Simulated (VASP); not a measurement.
# CoO (Fm-3m) in VASP: single point with PBE+U

Aim: the single point of CoO with PBE+U.

Program: VASP 6.6.1. These are calculated values, not measurements. Logs are shortened: lines on timing, memory, paths and dates and some standing lists are left out, and cuts for length are marked.

**1. The cell of the first run**

The structure is cubic, space group Fm-3m (No. 225). The conventional cell has a = 4.260 Å, b = 4.260 Å, c = 4.260 Å, α = 90.00°, β = 90.00°, γ = 90.00°. Co (site symmetry m-3m) has 6 O at 2.13 Å within 2.8 Å. Within 2.8 Å of O (site symmetry m-3m) lie 6 Co at 2.13 Å.

**2. Single point, PBE+U, collinear spin, ferromagnetic start**

INCAR

```
SYSTEM = CoO
PREC     = Accurate       ! precision mode
ENCUT    = 600            ! plane-wave cutoff, eV
EDIFF    = 1E-6           ! SCF threshold, eV
ISMEAR   = -1             ! smearing method
SIGMA    = 0.05           ! smearing width, eV
LREAL    = .False.        ! projectors in reciprocal space
LASPH    = .True.         ! aspherical terms in the spheres
NELM     = 200            ! most SCF steps
ALGO     = Normal         ! electronic algorithm
ISIF     = 2              ! what is computed and relaxed
LWAVE    = .False.        ! write WAVECAR
LCHARG   = .False.        ! write CHGCAR
ISPIN    = 2              ! spin polarisation
MAGMOM   = 2.7 0          ! initial moments
LORBIT   = 11             ! projections on sites
LMAXMIX  = 4              ! l up to which the mixer works
LDAU     = .True.         ! DFT+U
LDAUTYPE = 2            
LDAUL    = 2 -1           ! shell
LDAUU    = 3.3 0          ! U, eV
LDAUJ    = 0 0          
LDAUPRINT= 1            
GGA      = PE             ! functional
NBANDS   = 18             ! bands
GGA_COMPAT= .False.
```

KPOINTS

```
Automatic mesh
0
Gamma
  6 6 6
  0 0 0
```

POSCAR

```
CoO
1.0
    0.0000000000      2.1300000000      2.1300000000
    2.1300000000      0.0000000000      2.1300000000
    2.1300000000      2.1300000000      0.0000000000
Co O
1 1
Direct
    0.0000000000      0.0000000000      0.0000000000
    0.5000000000      0.5000000000      0.5000000000
```

Potentials or basis: VASP PAW PBE potentials, release 64 (Co, O).

Command:

```
> cat potpaw_PBE.64/Co/POTCAR potpaw_PBE.64/O/POTCAR > POTCAR
> mpirun -np 1 vasp_std > vasp.out
```

OUTCAR:

```text
SYSTEM = CoO
   PREC = Accurate
   ENCUT = 600
   EDIFF = 1E-6
   ISMEAR = -1
   LREAL = .False.
   LASPH = .True.
   NELM = 200
   ISIF = 2
   ISPIN = 2
   LORBIT = 11
   GGA = PE

 ion  position               nearest neighbor table
   1  0.000  0.000  0.000-   2 2.13   2 2.13   2 2.13   2 2.13   2 2.13   2 2.13
   2  0.500  0.500  0.500-   1 2.13   1 2.13   1 2.13   1 2.13   1 2.13   1 2.13

  LATTYP: Found a face centered cubic cell.
 ALAT       =     4.2600000000

  Lattice vectors:

 A1 = (   0.0000000000,   2.1300000000,   2.1300000000)
 A2 = (   2.1300000000,   0.0000000000,   2.1300000000)
 A3 = (   2.1300000000,   2.1300000000,   0.0000000000)

Analysis of symmetry for initial positions (statically):
=====================================================================
 Subroutine PRICEL returns:
 Original cell was already a primitive cell.

 Routine SETGRP: Setting up the symmetry group for a
 face centered cubic supercell.

 Subroutine GETGRP returns: Found 48 space group operations
 (whereof 48 operations were pure point group operations)
 out of a pool of 48 trial point group operations.

The static configuration has the point symmetry O_h .

Analysis of symmetry for dynamics (positions and initial velocities):
=====================================================================
 Subroutine PRICEL returns:
 Original cell was already a primitive cell.

 Routine SETGRP: Setting up the symmetry group for a
 face centered cubic supercell.

 Subroutine GETGRP returns: Found 48 space group operations
 (whereof 48 operations were pure point group operations)
 out of a pool of 48 trial point group operations.

The dynamic configuration has the point symmetry O_h .

Analysis of structural, dynamic, and magnetic symmetry:
=====================================================================
 Subroutine PRICEL returns:
 Original cell was already a primitive cell.

 Routine SETGRP: Setting up the symmetry group for a
 face centered cubic supercell.

 Subroutine GETGRP returns: Found 48 space group operations
 (whereof 48 operations were pure point group operations)
 out of a pool of 48 trial point group operations.

The overall configuration has the point symmetry O_h .

 Subroutine INISYM returns: Found 48 space group operations
 (whereof 48 operations are pure point group operations),
 and found     1 'primitive' translations

----------------------------------------------------------------------------------------

                                     Primitive cell

  volume of cell :      19.3272

  direct lattice vectors                    reciprocal lattice vectors
     0.000000000  2.130000000  2.130000000    -0.234741784  0.234741784  0.234741784
     2.130000000  0.000000000  2.130000000     0.234741784 -0.234741784  0.234741784
     2.130000000  2.130000000  0.000000000     0.234741784  0.234741784 -0.234741784

  length of vectors
     3.012274888  3.012274888  3.012274888     0.406584697  0.406584697  0.406584697

  position of ions in fractional coordinates (direct lattice)
     0.000000000  0.000000000  0.000000000
     0.500000000  0.500000000  0.500000000

  ion indices of the primitive-cell ions
   primitive index   ion index
                 1           1
                 2           2

----------------------------------------------------------------------------------------

 KPOINTS: Automatic mesh

Automatic generation of k-mesh.
 Grid dimensions read from file:
 generate k-points for:    6    6    6

 Generating k-lattice:

  Cartesian coordinates                     Fractional coordinates (reciprocal lattice)
    -0.039123631  0.039123631  0.039123631     0.166666667  0.000000000  0.000000000
[... 64 lines left out ...]
   EFERMI =   0.00;   METHOD = LEGACY
   ISMEAR =    -1;   SIGMA  =   0.05  broadening in eV -4-tet -1-fermi 0-gaus
   EFERMI_NEDOS =   21; number of points for ismear=-14 and -15
   IALGO  =     38    algorithm
   IMIX   =      4    mixing-type and parameters
     AMIX     =   0.40;   BMIX     =  1.00
     AMIX_MAG =   1.60;   BMIX_MAG =  1.00
  volume/ion in A,a.u.               =       9.66        65.21
  Fermi-wavevector in a.u.,A,eV,Ry     =   1.504466  2.843028 30.795662  2.263417
  Thomas-Fermi vector in A             =   2.615442
   LORBIT       =     11    0 simple, 1 ext, 2 COOP (PROOUT), +10 PAW based schemes
 LDA+U is selected, type is set to LDAUTYPE =  2
   angular momentum for each species LDAUL =     2   -1
   U (eV)           for each species LDAUU =   3.3  0.0
   J (eV)           for each species LDAUJ =   0.0  0.0
   GGA     = PE    functional components
   LHFCALC =     F    Hartree Fock is set to
   AEXX    =    0.0000 exact exchange contribution
   IVDW    =     0    specifies the selected vdW correction
   LEPSILON=     F    determine dielectric tensor
   LRPA    =     F    only Hartree local field effects (RPA)
 spin polarized calculation
  energy-cutoff  :      600.00
  volume of cell :       19.33
 maximum number of plane-waves:       656
   NGX = 13   NGY = 13   NGZ = 13

atom =   1  type =  1  l = 2

 onsite density matrix

spin component  1

  0.9680  0.0000 -0.0000 -0.0000 -0.0000
  0.0000  0.9680 -0.0000 -0.0000  0.0000
 -0.0000 -0.0000  1.0113  0.0000  0.0000
 -0.0000 -0.0000  0.0000  0.9680  0.0000
 -0.0000  0.0000  0.0000  0.0000  1.0113

spin component  2

  0.6547  0.0000 -0.0000 -0.0000 -0.0000
  0.0000  0.6547 -0.0000 -0.0000 -0.0000
 -0.0000 -0.0000  0.1361 -0.0000  0.0000
 -0.0000 -0.0000 -0.0000  0.6547  0.0000
 -0.0000 -0.0000  0.0000  0.0000  0.1361

 occupancies and eigenvectors

  o =  0.1361  v =  0.0000  0.0000  0.0000  0.0000  0.0000  0.0000 -0.0000  1.0000  0.0000 -0.0024      0.0000  0.0000  0.0000  0.0000  0.0000  0.0000  0.0000  0.0000  0.0000  0.0000
  o =  0.1361  v =  0.0000  0.0000  0.0000  0.0000  0.0000  0.0000  0.0000 -0.0024 -0.0000 -1.0000      0.0000  0.0000  0.0000  0.0000  0.0000  0.0000  0.0000  0.0000  0.0000  0.0000
  o =  0.6547  v =  0.0000  0.0000  0.0000  0.0000  0.0000  1.0000  0.0000  0.0000  0.0000  0.0000      0.0000  0.0000  0.0000  0.0000  0.0000  0.0000  0.0000  0.0000  0.0000  0.0000
  o =  0.6547  v =  0.0000  0.0000  0.0000  0.0000  0.0000  0.0000  0.1301  0.0000 -0.9915  0.0000      0.0000  0.0000  0.0000  0.0000  0.0000  0.0000  0.0000  0.0000  0.0000  0.0000
  o =  0.6547  v =  0.0000  0.0000  0.0000  0.0000  0.0000  0.0000  0.9915  0.0000  0.1301 -0.0000      0.0000  0.0000  0.0000  0.0000  0.0000  0.0000  0.0000  0.0000  0.0000  0.0000
  o =  0.9680  v =  1.0000  0.0000  0.0000  0.0000  0.0000  0.0000  0.0000  0.0000  0.0000  0.0000      0.0000  0.0000  0.0000  0.0000  0.0000  0.0000  0.0000  0.0000  0.0000  0.0000
  o =  0.9680  v =  0.0000  0.9883  0.0000  0.1524  0.0000  0.0000  0.0000  0.0000  0.0000  0.0000      0.0000  0.0000  0.0000  0.0000  0.0000  0.0000  0.0000  0.0000  0.0000  0.0000
  o =  0.9680  v =  0.0000 -0.1524 -0.0000  0.9883  0.0000  0.0000  0.0000  0.0000  0.0000  0.0000      0.0000  0.0000  0.0000  0.0000  0.0000  0.0000  0.0000  0.0000  0.0000  0.0000
  o =  1.0113  v =  0.0000 -0.0000 -0.0062 -0.0000  1.0000  0.0000  0.0000  0.0000  0.0000  0.0000      0.0000  0.0000  0.0000  0.0000  0.0000  0.0000  0.0000  0.0000  0.0000  0.0000
  o =  1.0113  v =  0.0000  0.0000 -1.0000 -0.0000 -0.0062  0.0000  0.0000  0.0000  0.0000  0.0000      0.0000  0.0000  0.0000  0.0000  0.0000  0.0000  0.0000  0.0000  0.0000  0.0000

 number of electron      15.0000007 magnetization       2.9934978

 Free energy of the ion-electron system (eV)
  ---------------------------------------------------
  ext. energy  EPLUGINS =         0.00000000
  ---------------------------------------------------
  free energy    TOTEN  =       -11.31968452 eV

  energy without entropy =      -11.28174860  energy(sigma->0) =      -11.30071656

 E-fermi :   7.3658     XC(G=0): -12.3874

 val. band max:        7.3415003763   @ k =   0.3333   0.1667   0.0000
 cond. band min:       7.3915749476   @ k =   0.5000   0.3333   0.0000
 fundamental gap:      0.0500745713
 Fermi energy:         7.3657908346

 spin component 1

 k-point     1 :       0.0000    0.0000    0.0000
  band No.  band energies     occupation
      1     -12.1172      1.00000
      2       2.7722      1.00000
      3       2.7722      1.00000
      4       3.2217      1.00000
      5       3.2218      1.00000
      6       3.2218      1.00000
[... 312 lines left out ...]
      4       1.8591      1.00000
      5       3.5344      1.00000
      6       4.1363      1.00000
[... 10 lines left out ...]
     17      37.2033      0.00000
     18      39.1831      0.00000
 Fermi energy:         7.3657908346

 spin component 2

 k-point     1 :       0.0000    0.0000    0.0000
  band No.  band energies     occupation
      1     -11.6837      1.00000
      2       5.4653      1.00000
      3       5.4653      1.00000
      4       5.4653      1.00000
      5       6.2428      1.00000
      6       6.2428      1.00000
[... 313 lines left out ...]
      5       6.4807      1.00000
      6       7.3088      0.75779
[... 10 lines left out ...]
     17      39.3083      0.00000
     18      39.7403      0.00000

------------------------ aborting loop because EDIFF is reached ----------------------------------------

  FORCE on cell =-STRESS in cart. coord.  units (eV):
  Direction    XX          YY          ZZ          XY          YZ          ZX
  --------------------------------------------------------------------------------------
  -------------------------------------------------------------------------------------
  Total       -0.2286613     -0.2286613     -0.2286613      0.0000000     -0.0000000      0.0000000
  in kB      -18.9554662    -18.9554662    -18.9554662      0.0000000     -0.0000000      0.0000000
  external PRESSURE =     -18.9554662 kB  Pullay stress =       0.0000000 kB

 VOLUME and BASIS-vectors are now :
 -----------------------------------------------------------------------------
  energy-cutoff  :      600.00
  volume of cell :       19.33
      direct lattice vectors                 reciprocal lattice vectors
     0.000000000  2.130000000  2.130000000    -0.234741784  0.234741784  0.234741784
     2.130000000  0.000000000  2.130000000     0.234741784 -0.234741784  0.234741784
     2.130000000  2.130000000  0.000000000     0.234741784  0.234741784 -0.234741784

 POSITION                                       TOTAL-FORCE (eV/Angst)
 -----------------------------------------------------------------------------------
      0.00000      0.00000      0.00000        -0.000000      0.000000      0.000000
      2.13000      2.13000      2.13000         0.000000     -0.000000      0.000000
 -----------------------------------------------------------------------------------
    total drift:                                0.000000     -0.000000     -0.000000

  FREE ENERGIE OF THE ION-ELECTRON SYSTEM (eV)
  ---------------------------------------------------
  free  energy   TOTEN  =       -11.3196845220 eV

  energy  without entropy=      -11.2817485994  energy(sigma->0) =      -11.30071656

 total charge

# of ion       s       p       d       tot
------------------------------------------
    1        0.297   0.362   7.139   7.798
    2        1.549   3.449   0.000   4.998
--------------------------------------------------
tot          1.846   3.811   7.139  12.796

 magnetization (x)

# of ion       s       p       d       tot
------------------------------------------
    1        0.021   0.018   2.689   2.728
    2        0.023   0.230   0.000   0.253
--------------------------------------------------
tot          0.044   0.247   2.689   2.981
```

It took 15 s on 1 thread of Intel Xeon 8481C, shared host; peak memory 0.15 GiB.

Results:

```yaml
Free_energy: -11.3197 eV
Pressure: -1.9 GPa
Band_gap_on_the_k_mesh: zero (filled and empty bands overlap)
Net_moment: 2.99 μB per cell
Site_moments: Co +2.73; O +0.25 μB
Valence_electrons_inside_the_program's_atomic_spheres: Co 7.80; O 5.00
```

Eigenvalues of the final occupation matrices:
```
    site  spin  trace               eigenvalues
site 1 d     1   4.93  0.97 0.97 0.97 1.01 1.01
site 1 d     2   2.24  0.14 0.14 0.65 0.65 0.65
```

Caveat: the k points lie up to 0.43 Å⁻¹ apart, too coarse for converged energies and pressures of a metal; a cell with one magnetic atom can't hold antiferromagnetic order, which such compounds often take.

The gap in the log of VASP goes by the Fermi energy; the results here count the filled bands.